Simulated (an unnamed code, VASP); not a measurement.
One calculation of PbO, two programs

```
Pb O
1.0
     4.33300    0.00000    0.00000
     0.00000    4.33300    0.00000
     0.00000    0.00000   30.74933
Pb O
2 2
Direct
  0.50000 0.00000 0.46211
  0.00000 0.50000 0.53789
  0.00000 0.00000 0.50000
  0.50000 0.50000 0.50000
```

Alike in both runs: task single point; functional PBE; dispersion D3(BJ); k mesh 6 × 6 × 1; occupations gaussian, width 0.02 eV; no spin polarisation.

|  | VASP | unnamed code |
| --- | --- | --- |
| version | VASP 6.6.1 | unnamed code |
| potentials or method | VASP PAW PBE potentials, release 64 (Pb_d, O) | scalar-relativistic, plane waves, PAW |
| plane-wave cutoff (eV) | 520 | 420 |
| valence electrons in the cell | 40 | 40 |

|  | VASP | unnamed code | unnamed code less VASP |
| --- | --- | --- | --- |
| gap on the k mesh at the Fermi level (eV) | 2.04 | 2.05 | +0.014 |
| least direct gap on the mesh (eV) | 2.04 | 2.05 | +0.013 |
| rms of the force components (eV/Å) | 0.316 | 0.325 | +0.0091 |

Neither program's run includes spin-orbit coupling.

Time and hardware:

- unnamed code: 7.1 s of wall time on 1 thread of an Intel Xeon Platinum 8375C (Ice Lake), started by `dft run input.yaml --threads 1 --pin off --max-ram 3072MiB --backend cpu --events-out ev --progress --plain --runs-dir out`.

Each time is that of a single run on a host shared with other jobs, which can slow it. A time includes anything else that the run computed. The unnamed code was a development build.
